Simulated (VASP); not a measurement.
# VO2 (P4_2/mnm) in VASP: single point with BLYP

Aim: the single point of VO2 with BLYP.

Everything below comes from runs of VASP 6.6.1. Logs are shortened: lines on timing, memory, paths and dates and some standing lists are left out, and cuts for length are marked.

### Step 1. The cell of the first run

Symmetry: P4_2/mnm, No. 136, tetragonal system. The conventional cell has a = 4.567 Å, b = 4.567 Å, c = 3.085 Å, α = 90.00°, β = 90.00°, γ = 90.00°. V (site symmetry mmm) has 6 O at 1.94 to 2.01 Å within 2.6 Å. O (site symmetry m2m) has 3 V at 1.94 to 2.01 Å and 1 O at 2.59 Å within 2.6 Å.

### Step 2. Single point, BLYP, collinear spin, ferromagnetic start

INCAR

```
SYSTEM = VO2
PREC = Accurate
ENCUT = 600
EDIFF = 1E-6
ISMEAR = -1
SIGMA = 0.05
LREAL = .False.
LASPH = .True.
NELM = 200
ALGO = Normal
ISIF = 2
LWAVE = .False.
LCHARG = .False.
ISPIN = 2
MAGMOM = 2 2 0 0 0 0
LORBIT = 11
LMAXMIX = 4
GGA = B5
ALDAX = 1.0
AGGAX = 1.0
AGGAC = 1.0
ALDAC = 0.0
NBANDS = 38
GGA_COMPAT = .False.
```

KPOINTS

```
regular mesh
0
Gamma
  6 6 9
  0 0 0
```

POSCAR

```
VO2
1.0
    4.5665141372      0.0000000000      0.0000000000
    0.0000000000      4.5665141372      0.0000000000
    0.0000000000      0.0000000000      3.0845131470
V O
2 4
Direct
    0.5000000000      0.5000000000      0.5000000000
    0.0000000000      0.0000000000      0.0000000000
    0.2003580000      0.7996420000      0.5000000000
    0.7996420000      0.2003580000      0.5000000000
    0.7003580000      0.7003580000      0.0000000000
    0.2996420000      0.2996420000      0.0000000000
```

Potentials or basis: VASP PAW PBE potentials, release 64 (V_sv, O).

Command:

```bash
> cat potpaw_PBE.64/V_sv/POTCAR potpaw_PBE.64/O/POTCAR > POTCAR
> mpirun -np 1 vasp_std > vasp.out
```

OUTCAR:

```text
SYSTEM = VO2
   PREC = Accurate
   ENCUT = 600
   EDIFF = 1E-6
   ISMEAR = -1
   LREAL = .False.
   LASPH = .True.
   NELM = 200
   ISIF = 2
   ISPIN = 2
   LORBIT = 11
   GGA = B5

 ion  position               nearest neighbor table
   1  0.500  0.500  0.500-   3 1.94   4 1.94   5 2.01   6 2.01   5 2.01   6 2.01
   2  0.000  0.000  0.000-   5 1.94   6 1.94   3 2.01   4 2.01   3 2.01   4 2.01
   3  0.200  0.800  0.500-   1 1.94   2 2.01   2 2.01
   4  0.800  0.200  0.500-   1 1.94   2 2.01   2 2.01
   5  0.700  0.700  0.000-   2 1.94   1 2.01   1 2.01
   6  0.300  0.300  0.000-   2 1.94   1 2.01   1 2.01

  LATTYP: Found a simple tetragonal cell.
 ALAT       =     4.5665141372
 C/A-ratio  =     0.6754633960

  Lattice vectors:

 A1 = (   4.5665141372,   0.0000000000,   0.0000000000)
 A2 = (   0.0000000000,   4.5665141372,   0.0000000000)
 A3 = (   0.0000000000,   0.0000000000,   3.0845131470)

Analysis of symmetry for initial positions (statically):
=====================================================================
 Subroutine PRICEL returns:
 Original cell was already a primitive cell.

 Routine SETGRP: Setting up the symmetry group for a
 simple tetragonal supercell.

 Subroutine GETGRP returns: Found 16 space group operations
 (whereof  8 operations were pure point group operations)
 out of a pool of 16 trial point group operations.

The static configuration has the point symmetry D_2h.
 The point group associated with its full space group is D_4h.

Analysis of symmetry for dynamics (positions and initial velocities):
=====================================================================
 Subroutine PRICEL returns:
 Original cell was already a primitive cell.

 Routine SETGRP: Setting up the symmetry group for a
 simple tetragonal supercell.

 Subroutine GETGRP returns: Found 16 space group operations
 (whereof  8 operations were pure point group operations)
 out of a pool of 16 trial point group operations.

The dynamic configuration has the point symmetry D_2h.
 The point group associated with its full space group is D_4h.

Analysis of structural, dynamic, and magnetic symmetry:
=====================================================================
 Subroutine PRICEL returns:
 Original cell was already a primitive cell.

 Routine SETGRP: Setting up the symmetry group for a
 simple tetragonal supercell.

 Subroutine GETGRP returns: Found 16 space group operations
 (whereof  8 operations were pure point group operations)
 out of a pool of 16 trial point group operations.

The overall configuration has the point symmetry D_2h.
 The point group associated with its full space group is D_4h.

 Subroutine INISYM returns: Found 16 space group operations
 (whereof  8 operations are pure point group operations),
 and found     1 'primitive' translations

----------------------------------------------------------------------------------------

                                     Primitive cell

  volume of cell :      64.3215

  direct lattice vectors                    reciprocal lattice vectors
     4.566514137  0.000000000  0.000000000     0.218985416  0.000000000  0.000000000
     0.000000000  4.566514137  0.000000000     0.000000000  0.218985416  0.000000000
     0.000000000  0.000000000  3.084513147     0.000000000  0.000000000  0.324200272

  length of vectors
     4.566514137  4.566514137  3.084513147     0.218985416  0.218985416  0.324200272

  position of ions in fractional coordinates (direct lattice)
     0.500000000  0.500000000  0.500000000
     0.000000000  0.000000000  0.000000000
     0.200358000  0.799642000  0.500000000
     0.799642000  0.200358000  0.500000000
     0.700358000  0.700358000  0.000000000
     0.299642000  0.299642000  0.000000000

  ion indices of the primitive-cell ions
   primitive index   ion index
                 1           1
                 2           2
                 3           3
                 4           4
                 5           5
                 6           6

----------------------------------------------------------------------------------------

 KPOINTS: regular mesh

Automatic generation of k-mesh.
 Grid dimensions read from file:
 generate k-points for:    6    6    9

 Generating k-lattice:

  Cartesian coordinates                     Fractional coordinates (reciprocal lattice)
     0.036497569  0.000000000  0.000000000     0.166666667  0.000000000  0.000000000
     0.000000000  0.036497569  0.000000000     0.000000000  0.166666667  0.000000000
     0.000000000  0.000000000  0.036022252     0.000000000  0.000000000  0.111111111

  Length of vectors
     0.036497569  0.036497569  0.036022252

  Shift w.r.t. Gamma in fractional coordinates (k-lattice)
     0.000000000  0.000000000  0.000000000

 Subroutine IBZKPT returns following result:
 ===========================================

 Found     50 irreducible k-points:

 Following reciprocal coordinates:
            Coordinates               Weight
  0.000000  0.000000  0.000000      1.000000
  0.166667  0.000000  0.000000      4.000000
  0.333333  0.000000  0.000000      4.000000
  0.500000  0.000000  0.000000      2.000000
  0.166667  0.166667  0.000000      4.000000
  0.333333  0.166667  0.000000      8.000000
[... 16 lines left out ...]
  0.333333  0.000000  0.222222      8.000000
  0.500000  0.000000  0.222222      4.000000
 [... further k-points ...]
   k-points           NKPTS =     50   k-points in BZ     NKDIM =     50   number of bands    NBANDS=     38
   number of dos      NEDOS =    301   number of ions     NIONS =      6
   total plane-waves  NPLWV =  36288
   dimension x,y,z NGX =    36 NGY =   36 NGZ =   28
   dimension x,y,z NGXF=    72 NGYF=   72 NGZF=   56
   ions per type =               2   4
   NGX,Y,Z   is equivalent  to a cutoff of  13.11, 13.11, 15.09 a.u.
   NGXF,Y,Z  is equivalent  to a cutoff of  26.21, 26.21, 30.18 a.u.
 SYSTEM =  VO2
   PREC   = accura    normal or accurate (medium, high low for compatibility)
   ISTART =      0    job   : 0-new  1-cont  2-samecut
   ICHARG =      2    charge: 1-file 2-atom 10-const
   ISPIN  =      2    spin polarized calculation?
   LNONCOLLINEAR =      F non collinear calculations
   LSORBIT =      F    spin-orbit coupling
   LASPH  =      T    aspherical Exc in radial PAW
   ENCUT  =  600.0 eV  44.10 Ry    6.64 a.u.   9.12  9.12  6.16*2*pi/ulx,y,z
   NELM   =    200;   NELMIN=  2; NELMDL= -5     # of ELM steps
   EDIFF  = 0.1E-05   stopping-criterion for ELM
   LREAL  =      F    real-space projection
   EDIFFG = 0.1E-04   stopping-criterion for IOM
   NSW    =      0    number of steps for IOM
   IBRION =     -1    ionic relax: 0-MD 1-quasi-New 2-CG
   NFREE  =      0    steps in history (QN), initial steepest desc. (CG)
   ISIF   =      2    stress and relaxation
   ISYM   =      2    0-nonsym 1-usesym 2-fastsym
   POTIM  = 0.5000    time-step for ionic-motion
   TEBEG  =    0.0;   TEEND  =   0.0 temperature during run
   PSTRESS=    0.0 pullay stress
   NELECT =      50.0000    total number of electrons
   NUPDOWN=      -1.0000    fix difference up-down
   EMIN   =  10.00;   EMAX   =-10.00  energy-range for DOS
   EFERMI =   0.00;   METHOD = LEGACY
   ISMEAR =    -1;   SIGMA  =   0.05  broadening in eV -4-tet -1-fermi 0-gaus
   EFERMI_NEDOS =   21; number of points for ismear=-14 and -15
   IALGO  =     38    algorithm
   IMIX   =      4    mixing-type and parameters
     AMIX     =   0.40;   BMIX     =  1.00
     AMIX_MAG =   1.60;   BMIX_MAG =  1.00
  volume/ion in A,a.u.               =      10.72        72.34
  Fermi-wavevector in a.u.,A,eV,Ry     =   1.505264  2.844537 30.828360  2.265821
  Thomas-Fermi vector in A             =   2.616136
   LORBIT       =     11    0 simple, 1 ext, 2 COOP (PROOUT), +10 PAW based schemes
   GGA     = B5    functional components
   LHFCALC =     F    Hartree Fock is set to
   AEXX    =    0.0000 exact exchange contribution
   IVDW    =     0    specifies the selected vdW correction
   LEPSILON=     F    determine dielectric tensor
   LRPA    =     F    only Hartree local field effects (RPA)
 spin polarized calculation
  energy-cutoff  :      600.00
  volume of cell :       64.32
 maximum number of plane-waves:      2162
   NGX = 19   NGY = 19   NGZ = 13

 number of electron      49.9999976 magnetization       1.9998571

 Free energy of the ion-electron system (eV)
  ---------------------------------------------------
  ext. energy  EPLUGINS =         0.00000000
  ---------------------------------------------------
  free energy    TOTEN  =       -49.32762783 eV

  energy without entropy =      -49.27689663  energy(sigma->0) =      -49.30226223

 E-fermi :   5.3866     XC(G=0): -10.8658

 val. band max:        5.3795235115   @ k =   0.1667   0.0000   0.0000
 cond. band min:       5.3882389311   @ k =   0.5000   0.3333   0.3333
 fundamental gap:      0.0087154196
 Fermi energy:         5.3865925804

 spin component 1

 k-point     1 :       0.0000    0.0000    0.0000
  band No.  band energies     occupation
      1     -60.3432      1.00000
      2     -60.3363      1.00000
      3     -34.3026      1.00000
      4     -34.3026      1.00000
      5     -34.2584      1.00000
      6     -34.2414      1.00000
[... 29 lines left out ...]
     36      15.5613      0.00000
     37      15.5613      0.00000

 k-point     2 :       0.1667    0.0000    0.0000
  band No.  band energies     occupation
      1     -60.3427      1.00000
      2     -60.3368      1.00000
      3     -34.2999      1.00000
      4     -34.2996      1.00000
      5     -34.2573      1.00000
      6     -34.2425      1.00000
[... 29 lines left out ...]
     36      15.5246      0.00000
     37      15.7798      0.00000
[... 838 lines left out ...]
     36      16.2520      0.00000
     37      17.7101      0.00000

 k-point    24 :       0.5000    0.0000    0.2222
  band No.  band energies     occupation
      1     -60.3350      1.00000
      2     -60.3350      1.00000
      3     -34.3191      1.00000
      4     -34.3191      1.00000
      5     -34.2772      1.00000
      6     -34.2772      1.00000
[... 29 lines left out ...]
     36      15.3430      0.00000
     37      18.4364      0.00000

 [... further k-points ...]

 spin component 2

 k-point     1 :       0.0000    0.0000    0.0000
  band No.  band energies     occupation
      1     -59.1885      1.00000
      2     -59.1811      1.00000
      3     -33.3194      1.00000
      4     -33.3194      1.00000
      5     -33.0840      1.00000
      6     -33.0651      1.00000
[... 29 lines left out ...]
     36      15.7655      0.00000
     37      15.7655      0.00000

 k-point     2 :       0.1667    0.0000    0.0000
  band No.  band energies     occupation
      1     -59.1880      1.00000
      2     -59.1816      1.00000
      3     -33.3187      1.00000
      4     -33.3186      1.00000
      5     -33.0827      1.00000
      6     -33.0664      1.00000
[... 29 lines left out ...]
     36      15.7061      0.00000
     37      15.9903      0.00000
[... 838 lines left out ...]
     36      16.3432      0.00000
     37      17.9271      0.00000

 k-point    24 :       0.5000    0.0000    0.2222
  band No.  band energies     occupation
      1     -59.1797      1.00000
      2     -59.1797      1.00000
      3     -33.3133      1.00000
      4     -33.3133      1.00000
      5     -33.1400      1.00000
      6     -33.1400      1.00000
[... 29 lines left out ...]
     36      15.4154      0.00000
     37      18.6805      0.00000

 [... further k-points ...]

 [bands above 37 left out]

------------------------ aborting loop because EDIFF is reached ----------------------------------------

  FORCE on cell =-STRESS in cart. coord.  units (eV):
  Direction    XX          YY          ZZ          XY          YZ          ZX
  --------------------------------------------------------------------------------------
  -------------------------------------------------------------------------------------
  Total       -1.9733119     -1.9733119     -7.9528864      0.0000000      0.0000000      0.0000000
  in kB      -49.1530045    -49.1530045   -198.0975586      0.0000000      0.0000000      0.0000000
  external PRESSURE =     -98.8011892 kB  Pullay stress =       0.0000000 kB

 VOLUME and BASIS-vectors are now :
 -----------------------------------------------------------------------------
  energy-cutoff  :      600.00
  volume of cell :       64.32
      direct lattice vectors                 reciprocal lattice vectors
     4.566514137  0.000000000  0.000000000     0.218985416  0.000000000  0.000000000
     0.000000000  4.566514137  0.000000000     0.000000000  0.218985416  0.000000000
     0.000000000  0.000000000  3.084513147     0.000000000  0.000000000  0.324200272

 POSITION                                       TOTAL-FORCE (eV/Angst)
 -----------------------------------------------------------------------------------
      2.28326      2.28326      1.54226         0.000000      0.000000      0.000000
      0.00000      0.00000      0.00000         0.000000      0.000000      0.000000
      0.91494      3.65158      1.54226        -0.156101      0.156101      0.000000
      3.65158      0.91494      1.54226         0.156101     -0.156101     -0.000000
      3.19819      3.19819      0.00000        -0.156101     -0.156101     -0.000000
      1.36832      1.36832      0.00000         0.156101      0.156101      0.000000
 -----------------------------------------------------------------------------------
    total drift:                                0.000000      0.000000      0.000000

  FREE ENERGIE OF THE ION-ELECTRON SYSTEM (eV)
  ---------------------------------------------------
  free  energy   TOTEN  =       -49.3276278321 eV

  energy  without entropy=      -49.2768966314  energy(sigma->0) =      -49.30226223

 total charge

# of ion       s       p       d       tot
------------------------------------------
    1        2.250   6.268   2.796  11.314
    2        2.250   6.268   2.796  11.314
    3        1.559   3.447   0.000   5.006
    4        1.559   3.447   0.000   5.006
    5        1.559   3.447   0.000   5.006
    6        1.559   3.447   0.000   5.006
--------------------------------------------------
tot         10.736  26.326   5.592  42.655

 magnetization (x)

# of ion       s       p       d       tot
------------------------------------------
    1        0.013   0.009   1.065   1.087
    2        0.013   0.009   1.065   1.087
    3       -0.001  -0.065   0.000  -0.067
    4       -0.001  -0.065   0.000  -0.067
    5       -0.001  -0.065   0.000  -0.067
    6       -0.001  -0.065   0.000  -0.067
--------------------------------------------------
tot          0.019  -0.244   2.131   1.906
```

Wall time 7.7 min (1 thread of Oxide Virtual Turin-like, shared host); peak memory 0.31 GiB.

What came out:

```yaml
Free_energy: -49.3276 eV
Pressure: -9.9 GPa
Largest_force: 0.221 eV/Å
Band_gap_on_the_k_mesh: zero (filled and empty bands overlap)
Net_moment: 2.00 μB per cell
Site_moments: V +1.09; O -0.07 μB
Valence_electrons_inside_the_program's_atomic_spheres: V 11.31; O 5.01
```

Forces on the atoms (eV/Å):
```
V    0.000  0.000  0.000
V    0.000  0.000  0.000
O   -0.156  0.156  0.000
O    0.156 -0.156  0.000
O   -0.156 -0.156  0.000
O    0.156  0.156  0.000
```

Stress tensor (GPa, compression positive):
```
 -4.92   0.00   0.00
  0.00  -4.92   0.00
  0.00   0.00 -19.81
```

Caveat: the stress differs along the axes, from -20 to -5 GPa; the PAW data sets were made with another functional, which shifts forces and pressure a little; semilocal functionals often make such compounds metallic where correlation or magnetic order opens a gap, which also shifts bond lengths. With open d or f shells a metallic result of BLYP can be an artefact of self-interaction; +U or a hybrid may open a gap.
